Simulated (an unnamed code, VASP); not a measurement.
Al2BN3: VASP beside the unnamed code

The input POSCAR:

```
Al2BN3
1.0
    2.9413941600      0.0000000000      0.0000000000
   -1.4706970800      2.5473220652      0.0000000000
    0.0000000000      0.0000000000      7.1800449146
B Al N
1 2 3
Direct
    0.0000000000      0.0000000000      0.0125449880
    0.6666666667      0.3333333333      0.6766337789
    0.3333333333      0.6666666667      0.3196956648
    0.6666666667      0.3333333333      0.9382271751
    0.3333333333      0.6666666667      0.5789656845
    0.0000000000      0.0000000000      0.2239327086
```

Contents of INCAR.step1:

```
PREC = Accurate
ENCUT = 520
EDIFF = 1E-5
ISMEAR = 0
SIGMA = 0.01
LREAL = F
LASPH = T
NELM = 60
ALGO = Normal
ISIF = 2
LWAVE = T
LCHARG = F
GGA = PE
NBANDS = 21
```

File INCAR.step2:

```
PREC = Accurate
ENCUT = 520
EDIFF = 1E-7
ISMEAR = 0
SIGMA = 0.01
LREAL = F
LASPH = T
NELM = 60
ALGO = Normal
ISIF = 2
LWAVE = F
LCHARG = F
GGA = PE
LHFCALC = T
AEXX = 0.25
PRECFOCK = Fast
ISTART = 1
NBANDS = 21
```

File KPOINTS:

```
Automatic mesh
0
Gamma
  6 6 2
```

Input for the unnamed code:

```yaml
crystal:
  lattice:
    - [2.94139416, 0.0, 0.0]
    - [-1.47069708, 2.5473220652, 0.0]
    - [0.0, 0.0, 7.1800449146]
  atoms:
    - { symbol: B, position: [0.0, 0.0, 0.012544988] }
    - { symbol: Al, position: [0.6666666667, 0.3333333333, 0.6766337789] }
    - { symbol: Al, position: [0.3333333333, 0.6666666667, 0.3196956648] }
    - { symbol: "N", position: [0.6666666667, 0.3333333333, 0.9382271751] }
    - { symbol: "N", position: [0.3333333333, 0.6666666667, 0.5789656845] }
    - { symbol: "N", position: [0.0, 0.0, 0.2239327086] }
kpoints:
  mp_grid: { grid: [6, 6, 2] }
  band_path:
    path:
      - [0.0, 0.0, 0.0]
      - [0.5, 0.0, 0.0]
      - [0.3333333333, 0.3333333333, 0.0]
      - [0.0, 0.0, 0.5]
      - [0.5, 0.0, 0.5]
      - [0.3333333333, 0.3333333333, 0.5]
      - [0.0, 0.5, 0.0]
    npoints: 1
hamiltonian:
  xc: pbe0
scf:
  occupations: { method: fixed }
  n_extra_bands: 5
output:
  forces: true
  stress: true
  eigenvalues: true
  write_density: true
  write_potential: true
  elf: true
  volumetric_format: npy
```

Alike in both runs: task single point; functional PBE0; k mesh 6 × 6 × 2; no spin polarisation.

|  | VASP | unnamed code |
| --- | --- | --- |
| version | VASP 6.6.1 | unnamed code |
| potentials or method | VASP PAW PBE potentials, release 64 (B, Al, N) | plane waves, PAW |
| plane-wave cutoff (eV) | 520 | 420 |
| occupations | gaussian, width 0.01 eV | fixed |
| valence electrons in the cell | 24 | 24 |

```csv
,VASP,unnamed code,unnamed code less VASP
gap on the k mesh at the Fermi level (eV),5.06,5.03,-0.024
pressure (GPa),-1.7,-1.7,-0.02
"traceless stress, the component that is largest in VASP (GPa)",0.39,0.40,+0.005
rms of the force components (eV/Å),0.048,0.046,-0.0020
```

Atom by atom the forces differ by 0.009 eV/Å (rms over components). The unnamed code's warnings: stress exchange threshold loose, stress scf threshold loose.

The k mesh is coarse, so the values compare programs but aren't converged.

Time and hardware:

- unnamed code: 22 s of wall time on 4 threads of an Intel Xeon Platinum 8259CL (Skylake/Cascade Lake), started by `dft run input.yaml --threads 4 --pin off --max-ram 6451MiB --backend cpu --events-out ev --progress --plain --runs-dir out`.

Each time is that of a single run on a host shared with other jobs, which can slow it. A time includes anything else that the run computed. The unnamed code was a development build. These times show the scale of the cost.
